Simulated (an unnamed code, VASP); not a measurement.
Sn2C3 in VASP and in the unnamed code

```xyz
10
Lattice="4.2700 0.0000 0.0000 -2.1350 3.6979 0.0000 0.0000 0.0000 11.2000" Properties=species:S:1:pos:R:3 pbc="T T T"
Sn    0.0000    0.0000    8.2096
Sn    2.1350    1.2326    6.4736
Sn    0.0000    0.0000    2.9904
Sn    0.0000    2.4653    4.7264
C     2.8468    0.0000    0.0000
C     1.4234    2.4654    0.0000
C    -1.4234    2.4654    0.0000
C     0.7116    1.2325    0.0000
C    -0.7116    1.2325    0.0000
C     1.4232    0.0000    0.0000
```

Alike in both runs: task relaxation of cell and atoms; functional PBE; k mesh 4 × 4 × 2; occupations gaussian, width 0.2 eV; no spin polarisation.

|  | VASP | unnamed code |
| --- | --- | --- |
| version | VASP 6.6.1 | unnamed code |
| potentials or method | VASP PAW PBE potentials, release 64 (Sn_d, C) | scalar-relativistic, plane waves, PAW |
| plane-wave cutoff (eV) | 600 | 420 |
| valence electrons in the cell | 80 | 80 |

```csv
,VASP,unnamed code,unnamed code less VASP
"gap on the k mesh at the Fermi level, each at its own relaxed structure (eV)",none,none,-
relaxed volume (Å³/atom),21.47,21.27,-0.206
relaxed length of the cell vector where the two differ most in proportion (Å),13.736,13.613,-0.1233
```

A gap of «none» marks a metal or a gap that the smearing closes.

The k mesh is coarse, so the values compare programs but aren't converged. Noted on VASP's run: the volume moved by over 15 %.

Cost of the runs:

- unnamed code: 166 s of wall time on 1 thread of an Intel Xeon at 2.5 GHz (Skylake/Cascade Lake), started by `dft run input.yaml --threads 1 --pin off --max-ram 2560MiB --backend cpu --events-out ev --progress --plain --runs-dir out`.

Each run was timed once on a shared host, so it is rough. The unnamed code's time covers its whole relaxation, of 9 steps. The unnamed code was a development build.
